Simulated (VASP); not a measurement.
## Nb3C5: single point with PBE

The system is Nb3C5.

```
Nb C
1.0
     0.00000    3.83485    3.83485
     3.83485    0.00000    3.83485
     3.83485    3.83485    0.00000
Nb C
3 5
Direct
  0.00000 0.00000 0.00000
  0.25000 0.25000 0.25000
  0.75000 0.75000 0.75000
  0.39415 0.39415 0.39415
  0.39415 0.39415 0.81755
  0.39415 0.81755 0.39415
  0.81755 0.39415 0.39415
  0.50000 0.50000 0.50000
```

The cell was generated, and may not be a known phase.

```json
{
  "Program": "VASP 6.6.1",
  "Task": "single point",
  "Functional": "PBE",
  "Potentials or basis": "VASP PAW PBE potentials, release 64 (Nb_sv, C)",
  "Cutoff": "600 eV",
  "k mesh": "4 × 4 × 4",
  "Occupations": "gaussian, width 0.2 eV",
  "Spin": "no spin polarisation"
}
```

```
Pressure               : -0.1 GPa
Largest force          : 0.110 eV/Å
Band gap on the k mesh : zero (an odd number of electrons rules out a gap without spin polarisation)
```

Forces in eV/Å, atoms in the order of the input:
```
Nb   0.000  0.000  0.000
Nb   0.000  0.000  0.000
Nb   0.000  0.000  0.000
C   -0.064 -0.064 -0.064
C    0.064  0.064 -0.064
C    0.064 -0.064  0.064
C   -0.064  0.064  0.064
C    0.000  0.000  0.000
```

Levels at points of the mesh, in eV from the Fermi level:
```
           k point  band 26  band 27  band 28  band 29  band 30  band 31  band 32  band 33
(0.00, 0.00, 0.00)    -0.79    -0.79    -0.79    -0.22     0.88     0.88     1.21     1.21
(0.50, 0.00, 0.00)    -1.96    -1.96    -1.39     0.40     0.40     0.50     0.50     0.70
(0.50, 0.50, 0.00)    -1.60    -0.93    -0.93    -0.71    -0.71    -0.33     0.03     0.62
```

It took 48 s on 1 thread of Intel Xeon 8481C, with other jobs on the host, peak memory 0.32 GiB.

Caveat: an odd number of electrons without spin polarisation forces a metal; a magnetic or distorted state may lie lower.
